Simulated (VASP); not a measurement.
# Fe (Im-3m) in VASP: a series of runs

Runs on Fe. Level: r2SCAN. Tasks: single point.

Everything below comes from runs of VASP 6.6.1. Logs are shortened: lines on timing, memory, paths and dates and some standing lists are left out, and cuts for length are marked.

## Step 1: The cell of the first run

Symmetry: Im-3m, No. 229, cubic system. The conventional cell has a = 2.730 Å, b = 2.730 Å, c = 2.730 Å, α = 90.00°, β = 90.00°, γ = 90.00°. Fe (site symmetry m-3m) has 14 Fe at 2.36 to 2.73 Å within 3.1 Å.

## Step 2: Single point, r2SCAN

Input file POSCAR:

```
Fe
1.0
   -1.3650158294      1.3650158294      1.3650158294
    1.3650158294     -1.3650158294      1.3650158294
    1.3650158294      1.3650158294     -1.3650158294
Fe
1
Direct
    0.0000000000      0.0000000000      0.0000000000
```

Input file INCAR.step1:

```
SYSTEM = Fe
PREC = Accurate
ENCUT = 660
ISMEAR = 1
SIGMA = 0.03
LREAL = .False.
LASPH = .True.
NELM = 120
NBANDS = 10
GGA = PE
ALGO = Normal
EDIFF = 1E-5
LWAVE = .True.
LCHARG = .False.
GGA_COMPAT = .False.
```

Input file INCAR.step2:

```
SYSTEM = Fe
PREC = Accurate
ENCUT = 660
EDIFF = 1E-6
ISMEAR = 1
SIGMA = 0.03
LREAL = .False.
LASPH = .True.
NELM = 120
ALGO = Normal
ISIF = 2
LWAVE = .False.
LCHARG = .False.
METAGGA = R2SCAN
LMIXTAU = .True.
NBANDS = 10
ISTART = 1
GGA_COMPAT = .False.
```

Input file KPOINTS:

```
regular mesh
0
Gamma
  16 16 16
  0 0 0
```

Potentials or basis: VASP PAW PBE potentials, release 64 (Fe).

The run is started by

```
$ cat potpaw_PBE.64/Fe/POTCAR > POTCAR
$ cp INCAR.step1 INCAR
$ mpirun -np 1 vasp_std > vasp.out
$ cp INCAR.step2 INCAR
$ mpirun -np 1 vasp_std > vasp.out
```

OUTCAR:

```text
SYSTEM = Fe
   PREC = Accurate
   ENCUT = 660
   EDIFF = 1E-6
   ISMEAR = 1
   LREAL = .False.
   LASPH = .True.
   NELM = 120
   ISIF = 2
   METAGGA = R2SCAN
   ISTART = 1

 ion  position               nearest neighbor table
   1  0.000  0.000  0.000-

  LATTYP: Found a body centered cubic cell.
 ALAT       =     2.7300316588

  Lattice vectors:

 A1 = (  -1.3650158294,   1.3650158294,   1.3650158294)
 A2 = (   1.3650158294,  -1.3650158294,   1.3650158294)
 A3 = (   1.3650158294,   1.3650158294,  -1.3650158294)

Analysis of symmetry for initial positions (statically):
=====================================================================
 Subroutine PRICEL returns:
 Original cell was already a primitive cell.

 Routine SETGRP: Setting up the symmetry group for a
 body centered cubic supercell.

 Subroutine GETGRP returns: Found 48 space group operations
 (whereof 48 operations were pure point group operations)
 out of a pool of 48 trial point group operations.

The static configuration has the point symmetry O_h .

Analysis of symmetry for dynamics (positions and initial velocities):
=====================================================================
 Subroutine PRICEL returns:
 Original cell was already a primitive cell.

 Routine SETGRP: Setting up the symmetry group for a
 body centered cubic supercell.

 Subroutine GETGRP returns: Found 48 space group operations
 (whereof 48 operations were pure point group operations)
 out of a pool of 48 trial point group operations.

The dynamic configuration has the point symmetry O_h .

 Subroutine INISYM returns: Found 48 space group operations
 (whereof 48 operations are pure point group operations),
 and found     1 'primitive' translations

----------------------------------------------------------------------------------------

                                     Primitive cell

  volume of cell :      10.1736

  direct lattice vectors                    reciprocal lattice vectors
    -1.365015829  1.365015829  1.365015829     0.000000000  0.366296118  0.366296118
     1.365015829 -1.365015829  1.365015829     0.366296118  0.000000000  0.366296118
     1.365015829  1.365015829 -1.365015829     0.366296118  0.366296118  0.000000000

  length of vectors
     2.364276770  2.364276770  2.364276770     0.518020939  0.518020939  0.518020939

  position of ions in fractional coordinates (direct lattice)
     0.000000000  0.000000000  0.000000000

  ion indices of the primitive-cell ions
[... 79 lines left out ...]
   NFREE  =      0    steps in history (QN), initial steepest desc. (CG)
   ISIF   =      2    stress and relaxation
   ISYM   =      2    0-nonsym 1-usesym 2-fastsym
   POTIM  = 0.5000    time-step for ionic-motion
   TEBEG  =    0.0;   TEEND  =   0.0 temperature during run
   PSTRESS=    0.0 pullay stress
   NELECT =       8.0000    total number of electrons
   NUPDOWN=      -1.0000    fix difference up-down
   EMIN   =  10.00;   EMAX   =-10.00  energy-range for DOS
   EFERMI =   0.00;   METHOD = LEGACY
   ISMEAR =     1;   SIGMA  =   0.03  broadening in eV -4-tet -1-fermi 0-gaus
   EFERMI_NEDOS =   21; number of points for ismear=-14 and -15
   IALGO  =     38    algorithm
   IMIX   =      4    mixing-type and parameters
     AMIX     =   0.40;   BMIX     =  1.00
     AMIX_MAG =   1.60;   BMIX_MAG =  1.00
  volume/ion in A,a.u.               =      10.17        68.65
  Fermi-wavevector in a.u.,A,eV,Ry     =   1.511056  2.855481 31.066038  2.283289
  Thomas-Fermi vector in A             =   2.621164
   LORBIT       =      0    0 simple, 1 ext, 2 COOP (PROOUT), +10 PAW based schemes
   METAGGA = R2SCAN    functional components
   LHFCALC =     F    Hartree Fock is set to
   AEXX    =    0.0000 exact exchange contribution
   IVDW    =     0    specifies the selected vdW correction
   LEPSILON=     F    determine dielectric tensor
   LRPA    =     F    only Hartree local field effects (RPA)
 non-spin polarized calculation
 Methfessel and Paxton  Order N= 1 SIGMA  =   0.03
  energy-cutoff  :      660.00
  volume of cell :       10.17
 maximum number of plane-waves:       403
   NGX =  9   NGY =  9   NGZ =  9

 number of electron       7.9999999 magnetization

 Free energy of the ion-electron system (eV)
  ---------------------------------------------------
  ext. energy  EPLUGINS =         0.00000000
  ---------------------------------------------------
  free energy    TOTEN  =       -13.29838377 eV

  energy without entropy =      -13.29841671  energy(sigma->0) =      -13.29839475

 E-fermi :   6.9625     XC(G=0): -15.0376

 val. band max:        6.9586879002   @ k =   0.1250   0.1250   0.1250
 cond. band min:       6.9644976485   @ k =  -0.3750  -0.3750   0.0625
 fundamental gap:      0.0058097483
 Fermi energy:         6.9624502184

 k-point     1 :       0.0000    0.0000    0.0000
  band No.  band energies     occupation
      1      -2.6320      2.00000
      2       4.9351      2.00000
      3       4.9351      2.00000
      4       4.9351      2.00000
      5       6.9733      0.42883
      6       6.9733      0.42874
      7      34.1426      0.00000
      8      34.1426      0.00000
      9      34.1426      0.00000
     10      40.2213      0.00000
[... 287 lines left out ...]
 k-point    24 :       0.2500    0.1875    0.0000
  band No.  band energies     occupation
      1       2.0677      2.00000
      2       3.7808      2.00000
      3       4.2832      2.00000
      4       6.6197      2.00000
      5       7.3119     -0.00000
      6       8.8849      0.00000
      7      20.9705      0.00000
      8      23.3222      0.00000
      9      30.1730      0.00000
     10      35.6285      0.00000

 [... further k-points ...]

------------------------ aborting loop because EDIFF is reached ----------------------------------------

  FORCE on cell =-STRESS in cart. coord.  units (eV):
  Direction    XX          YY          ZZ          XY          YZ          ZX
  --------------------------------------------------------------------------------------
  -------------------------------------------------------------------------------------
  Total       -0.0144282     -0.0144282     -0.0144282      0.0000000      0.0000000      0.0000000
  in kB       -2.2722190     -2.2722190     -2.2722190      0.0000000      0.0000000      0.0000000
  external PRESSURE =      -2.2722190 kB  Pullay stress =       0.0000000 kB

 VOLUME and BASIS-vectors are now :
 -----------------------------------------------------------------------------
  energy-cutoff  :      660.00
  volume of cell :       10.17
      direct lattice vectors                 reciprocal lattice vectors
    -1.365015829  1.365015829  1.365015829     0.000000000  0.366296118  0.366296118
     1.365015829 -1.365015829  1.365015829     0.366296118  0.000000000  0.366296118
     1.365015829  1.365015829 -1.365015829     0.366296118  0.366296118  0.000000000

 POSITION                                       TOTAL-FORCE (eV/Angst)
 -----------------------------------------------------------------------------------
      0.00000      0.00000      0.00000         0.000000     -0.000000      0.000000
 -----------------------------------------------------------------------------------
    total drift:                                0.000000     -0.000000      0.000000

  FREE ENERGIE OF THE ION-ELECTRON SYSTEM (eV)
  ---------------------------------------------------
  free  energy   TOTEN  =       -13.2983837678 eV

  energy  without entropy=      -13.2984167098  energy(sigma->0) =      -13.29839475
```

OUTCAR.step1:

```text
SYSTEM = Fe
   PREC = Accurate
   ENCUT = 660
   ISMEAR = 1
   LREAL = .False.
   LASPH = .True.
   NELM = 120
[... 528 lines left out ...]
 -----------------------------------------------------------------------------------
      0.00000      0.00000      0.00000        -0.000000      0.000000      0.000000
 -----------------------------------------------------------------------------------
    total drift:                                0.000000     -0.000000      0.000000

  FREE ENERGIE OF THE ION-ELECTRON SYSTEM (eV)
  ---------------------------------------------------
  free  energy   TOTEN  =        -7.7548983336 eV

  energy  without entropy=       -7.7545175326  energy(sigma->0) =       -7.75477140
```

Wall time 50 s (1 thread of Intel Xeon (Emerald Rapids), shared host); peak memory 0.14 GiB.

What came out:

```yaml
Free_energy: -13.2984 eV
Pressure: -0.2 GPa
Band_gap_on_the_k_mesh: zero (bands 4 and 5 overlap by 2.12 eV)
```

Caveat: the PAW data sets were made with another functional, which shifts forces and pressure a little; the run has no spin polarisation. Spin polarisation is off, so any magnetic state and its effect on volume and gap are missing.

## Step 3: Single point, r2SCAN

POSCAR is that of step 2.

Input file INCAR.step1:

```
ALGO     = Normal         # electronic algorithm
EDIFF    = 1E-5           # SCF threshold, eV
ENCUT    = 660            # plane-wave cutoff, eV
GGA      = PE             # functional
GGA_COMPAT= F            
ISMEAR   = 1              # smearing method
LASPH    = T              # aspherical terms in the spheres
LCHARG   = F              # write CHGCAR
LREAL    = F              # projectors in reciprocal space
LWAVE    = T              # write WAVECAR
NBANDS   = 10             # bands
NELM     = 120            # most SCF steps
PREC     = Accurate       # precision mode
SIGMA    = 0.03           # smearing width, eV
```

Input file INCAR.step2:

```
ALGO     = Normal         # electronic algorithm
EDIFF    = 1E-6           # SCF threshold, eV
ENCUT    = 660            # plane-wave cutoff, eV
GGA_COMPAT= F            
ISIF     = 2              # what is computed and relaxed
ISMEAR   = 1              # smearing method
ISTART   = 1            
LASPH    = T              # aspherical terms in the spheres
LCHARG   = F              # write CHGCAR
LMIXTAU  = T            
LREAL    = F              # projectors in reciprocal space
LWAVE    = F              # write WAVECAR
METAGGA  = R2SCAN         # meta-GGA
NBANDS   = 10             # bands
NELM     = 120            # most SCF steps
PREC     = Accurate       # precision mode
SIGMA    = 0.03           # smearing width, eV
```

Input file KPOINTS:

```
k-points
0
Gamma
  16 16 16
```

Potentials or basis: VASP PAW PBE potentials, release 64 (Fe).

The run is started by

```
$ cat potpaw_PBE.64/Fe/POTCAR > POTCAR
$ cp INCAR.step1 INCAR
$ mpirun -np 1 vasp_std > vasp.out
$ cp INCAR.step2 INCAR
$ mpirun -np 1 vasp_std > vasp.out
```

OUTCAR:

```text
EDIFF = 1E-6
   ENCUT = 660
   ISIF = 2
   ISMEAR = 1
   ISTART = 1
   LASPH = T
   LREAL = F
   METAGGA = R2SCAN
   NELM = 120
   PREC = Accurate

 ion  position               nearest neighbor table
   1  0.000  0.000  0.000-

  LATTYP: Found a body centered cubic cell.
 ALAT       =     2.7300316588

  Lattice vectors:

 A1 = (  -1.3650158294,   1.3650158294,   1.3650158294)
 A2 = (   1.3650158294,  -1.3650158294,   1.3650158294)
 A3 = (   1.3650158294,   1.3650158294,  -1.3650158294)

Analysis of symmetry for initial positions (statically):
=====================================================================
 Subroutine PRICEL returns:
 Original cell was already a primitive cell.

 Routine SETGRP: Setting up the symmetry group for a
 body centered cubic supercell.

 Subroutine GETGRP returns: Found 48 space group operations
 (whereof 48 operations were pure point group operations)
 out of a pool of 48 trial point group operations.

The static configuration has the point symmetry O_h .

Analysis of symmetry for dynamics (positions and initial velocities):
=====================================================================
 Subroutine PRICEL returns:
 Original cell was already a primitive cell.

 Routine SETGRP: Setting up the symmetry group for a
 body centered cubic supercell.

 Subroutine GETGRP returns: Found 48 space group operations
 (whereof 48 operations were pure point group operations)
 out of a pool of 48 trial point group operations.

The dynamic configuration has the point symmetry O_h .

 Subroutine INISYM returns: Found 48 space group operations
 (whereof 48 operations are pure point group operations),
 and found     1 'primitive' translations

----------------------------------------------------------------------------------------

                                     Primitive cell
[... 112 lines left out ...]
  Thomas-Fermi vector in A             =   2.621164
   LORBIT       =      0    0 simple, 1 ext, 2 COOP (PROOUT), +10 PAW based schemes
   METAGGA = R2SCAN    functional components
   LHFCALC =     F    Hartree Fock is set to
   AEXX    =    0.0000 exact exchange contribution
   IVDW    =     0    specifies the selected vdW correction
   LEPSILON=     F    determine dielectric tensor
   LRPA    =     F    only Hartree local field effects (RPA)
 non-spin polarized calculation
 Methfessel and Paxton  Order N= 1 SIGMA  =   0.03
  energy-cutoff  :      660.00
  volume of cell :       10.17
 maximum number of plane-waves:       403
   NGX =  9   NGY =  9   NGZ =  9

 number of electron       7.9999999 magnetization

 Free energy of the ion-electron system (eV)
  ---------------------------------------------------
  ext. energy  EPLUGINS =         0.00000000
  ---------------------------------------------------
  free energy    TOTEN  =       -13.29838377 eV

  energy without entropy =      -13.29841671  energy(sigma->0) =      -13.29839475

 E-fermi :   6.9625     XC(G=0): -15.0376

 val. band max:        6.9586879002   @ k =   0.1250   0.1250   0.1250
 cond. band min:       6.9644976485   @ k =  -0.3750  -0.3750   0.0625
 fundamental gap:      0.0058097483
 Fermi energy:         6.9624502184

 k-point     1 :       0.0000    0.0000    0.0000
  band No.  band energies     occupation
      1      -2.6320      2.00000
      2       4.9351      2.00000
      3       4.9351      2.00000
      4       4.9351      2.00000
      5       6.9733      0.42883
      6       6.9733      0.42874
      7      34.1426      0.00000
      8      34.1426      0.00000
      9      34.1426      0.00000
     10      40.2213      0.00000
[... 287 lines left out ...]
 k-point    24 :       0.2500    0.1875    0.0000
  band No.  band energies     occupation
      1       2.0677      2.00000
      2       3.7808      2.00000
      3       4.2832      2.00000
      4       6.6197      2.00000
      5       7.3119     -0.00000
      6       8.8849      0.00000
      7      20.9705      0.00000
      8      23.3222      0.00000
      9      30.1730      0.00000
     10      35.6285      0.00000

 [... further k-points ...]

------------------------ aborting loop because EDIFF is reached ----------------------------------------

  FORCE on cell =-STRESS in cart. coord.  units (eV):
  Direction    XX          YY          ZZ          XY          YZ          ZX
  --------------------------------------------------------------------------------------
  -------------------------------------------------------------------------------------
  Total       -0.0144282     -0.0144282     -0.0144282      0.0000000      0.0000000      0.0000000
  in kB       -2.2722190     -2.2722190     -2.2722190      0.0000000      0.0000000      0.0000000
  external PRESSURE =      -2.2722190 kB  Pullay stress =       0.0000000 kB

 VOLUME and BASIS-vectors are now :
 -----------------------------------------------------------------------------
  energy-cutoff  :      660.00
  volume of cell :       10.17
      direct lattice vectors                 reciprocal lattice vectors
    -1.365015829  1.365015829  1.365015829     0.000000000  0.366296118  0.366296118
     1.365015829 -1.365015829  1.365015829     0.366296118  0.000000000  0.366296118
     1.365015829  1.365015829 -1.365015829     0.366296118  0.366296118  0.000000000

 POSITION                                       TOTAL-FORCE (eV/Angst)
 -----------------------------------------------------------------------------------
      0.00000      0.00000      0.00000         0.000000     -0.000000      0.000000
 -----------------------------------------------------------------------------------
    total drift:                                0.000000     -0.000000      0.000000

  FREE ENERGIE OF THE ION-ELECTRON SYSTEM (eV)
  ---------------------------------------------------
  free  energy   TOTEN  =       -13.2983837678 eV

  energy  without entropy=      -13.2984167098  energy(sigma->0) =      -13.29839475
```

OUTCAR.step1:

```text
EDIFF = 1E-5
   ENCUT = 660
   GGA = PE
   ISMEAR = 1
   LASPH = T
[... 527 lines left out ...]

 POSITION                                       TOTAL-FORCE (eV/Angst)
 -----------------------------------------------------------------------------------
      0.00000      0.00000      0.00000        -0.000000      0.000000      0.000000
 -----------------------------------------------------------------------------------
    total drift:                                0.000000     -0.000000      0.000000

  FREE ENERGIE OF THE ION-ELECTRON SYSTEM (eV)
  ---------------------------------------------------
  free  energy   TOTEN  =        -7.7548983336 eV

  energy  without entropy=       -7.7545175326  energy(sigma->0) =       -7.75477140
```

Wall time 72 s (1 thread of Intel Xeon 8481C, shared host); peak memory 0.14 GiB.

What came out:

| Item | Value |
| --- | --- |
| Free energy | -13.2984 eV |
| Pressure | -0.2 GPa |
| Band gap on the k mesh | zero (bands 4 and 5 overlap by 2.12 eV) |

Caveat: the PAW data sets were made with another functional, which shifts forces and pressure a little; the run has no spin polarisation. Spin polarisation is off, so any magnetic state and its effect on volume and gap are missing.

## Step 4: Single point, r2SCAN

POSCAR is that of step 3.

Input file INCAR.step1:

```
SYSTEM = Fe
  PREC = Accurate
  ENCUT = 660
  ISMEAR = 1
  SIGMA = 0.3
  LREAL = .FALSE.
  LASPH = .TRUE.
  NELM = 120
  NBANDS = 10
  GGA = PE
  ALGO = Normal
  EDIFF = 1E-5
  LWAVE = .TRUE.
  LCHARG = .FALSE.
  GGA_COMPAT = .FALSE.
```

Input file INCAR.step2:

```
SYSTEM = Fe
  PREC = Accurate
  ENCUT = 660
  EDIFF = 1E-6
  ISMEAR = 1
  SIGMA = 0.3
  LREAL = .FALSE.
  LASPH = .TRUE.
  NELM = 120
  ALGO = Normal
  ISIF = 2
  LWAVE = .FALSE.
  LCHARG = .FALSE.
  METAGGA = R2SCAN
  LMIXTAU = .TRUE.
  NBANDS = 10
  ISTART = 1
  GGA_COMPAT = .FALSE.
```

Input file KPOINTS:

```
regular mesh
0
G
  16 16 16
  0 0 0
```

The run is started by

```
$ cat potpaw_PBE.64/Fe/POTCAR > POTCAR
$ cp INCAR.step1 INCAR
$ mpirun -np 1 vasp_std > vasp.out
$ cp INCAR.step2 INCAR
$ mpirun -np 1 vasp_std > vasp.out
```

It took 63 s on 1 thread of Intel Xeon 8481C, shared host; peak memory 0.14 GiB.

Results (log left out):

```
Free energy            : -13.2977 eV
Pressure               : -0.4 GPa
Band gap on the k mesh : zero (bands 4 and 5 overlap by 2.13 eV)
```

Levels at points of the mesh, in eV from the Fermi level:
```
           k point  band 2  band 3  band 4  band 5  band 6  band 7
(0.00, 0.00, 0.00)   -2.02   -2.02   -2.02   -0.01   -0.01   27.17
(0.50, 0.00, 0.00)   -3.44   -0.07    0.27    0.36    1.34    9.16
(0.50, 0.50, 0.50)   -5.07    1.00    1.00    1.00   11.31   11.31
```

Caveat: the PAW data sets were made with another functional, which shifts forces and pressure a little; the run has no spin polarisation. Spin polarisation is off, so any magnetic state and its effect on volume and gap are missing.
